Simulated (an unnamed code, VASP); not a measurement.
Two plane-wave programs on GaN

POSCAR

```
GaN
1.0
    0.0372019861      2.1035469157      2.1035469157
    2.1035469157      0.0372019861      2.1035469157
    2.1035469157      2.1035469157      0.0372019861
Ga N
1 1
Direct
    0.0000000000      0.0000000000      0.0000000000
    0.5000000000      0.5000000000      0.5000000000
```

Contents of INCAR.step1:

```
SYSTEM = GaN
ALGO = Normal
EDIFF = 1E-5
ENCUT = 1460
GGA = PE
GGA_COMPAT = .FALSE.
ISMEAR = 0
LASPH = .TRUE.
LCHARG = .FALSE.
LREAL = .FALSE.
LWAVE = .TRUE.
NBANDS = 16
NELM = 120
PREC = Accurate
SIGMA = 0.01
```

Contents of INCAR.step2:

```
SYSTEM = GaN
ALGO = Normal
EDIFF = 1E-6
ENCUT = 1460
GGA_COMPAT = .FALSE.
ISIF = 2
ISMEAR = 0
ISTART = 1
LASPH = .TRUE.
LCHARG = .TRUE.
LELF = .TRUE.
LMIXTAU = .TRUE.
LREAL = .FALSE.
LVHAR = .TRUE.
LWAVE = .FALSE.
METAGGA = R2SCAN
NBANDS = 16
NELM = 120
PREC = Accurate
SIGMA = 0.01
```

KPOINTS

```
k-points
0
G
  10 10 10
  0 0 0
```

Input for the unnamed code:

```yaml
crystal:
  lattice:
    - [0.0372019861, 2.1035469157, 2.1035469157]
    - [2.1035469157, 0.0372019861, 2.1035469157]
    - [2.1035469157, 2.1035469157, 0.0372019861]
  atoms:
    - { symbol: Ga, position: [0.0, 0.0, 0.0] }
    - { symbol: "N", position: [0.5, 0.5, 0.5] }
kpoints:
  mp_grid: { grid: [10, 10, 10] }
  band_path:
    path:
      - [0.0, 0.0, 0.0]
      - [0.5, 0.0, 0.5]
      - [0.625, 0.25, 0.625]
      - [0.375, 0.375, 0.75]
      - [0.5, 0.5, 0.5]
      - [0.5, 0.25, 0.75]
      - [0.195312, 0.195312, 0.351562]
      - [0.0, 0.5, 0.5]
    npoints: 1
hamiltonian:
  xc: r2scan
scf:
  occupations: { method: fixed }
  n_extra_bands: 4
output:
  forces: true
  stress: true
  eigenvalues: true
```

Change from the starting cell: epitaxial_111 strain -2.0%.

Alike in both runs: task single point; functional r2SCAN; k mesh 10 × 10 × 10; no spin polarisation.

|  | VASP | unnamed code |
| --- | --- | --- |
| version | VASP 6.6.1 | unnamed code |
| potentials or method | VASP PAW PBE potentials, release 64 (Ga_d, N_h) | plane waves, PAW |
| plane-wave cutoff (eV) | 1460 | 500 |
| occupations | gaussian, width 0.01 eV | fixed |
| valence electrons in the cell | 18 | 18 |

VASP gave:

* gap on the k mesh at the Fermi level (eV): 1.32
* pressure (GPa): 10.4
* traceless stress, the component that is largest in VASP (GPa): -4.47

Task: Which values does the unnamed code return?

Result: gap on the k mesh at the Fermi level (eV): 1.35; pressure (GPa): 9.0; traceless stress, the component that is largest in VASP (GPa): -4.49.

VASP's potentials were made for PBE, not for r2SCAN.

Run times:

- unnamed code: 2.1 s of wall time on 2 threads of an AMD EPYC 7R13 (Zen 3), started by `dft run input.yaml --threads 2 --pin off --max-ram 29491MiB --backend cpu --events-out ev --progress --plain --runs-dir out`.

Each time is that of a single run on a host shared with other jobs, which can slow it. A time includes anything else that the run computed. The unnamed code was a development build. These times show the scale of the cost.
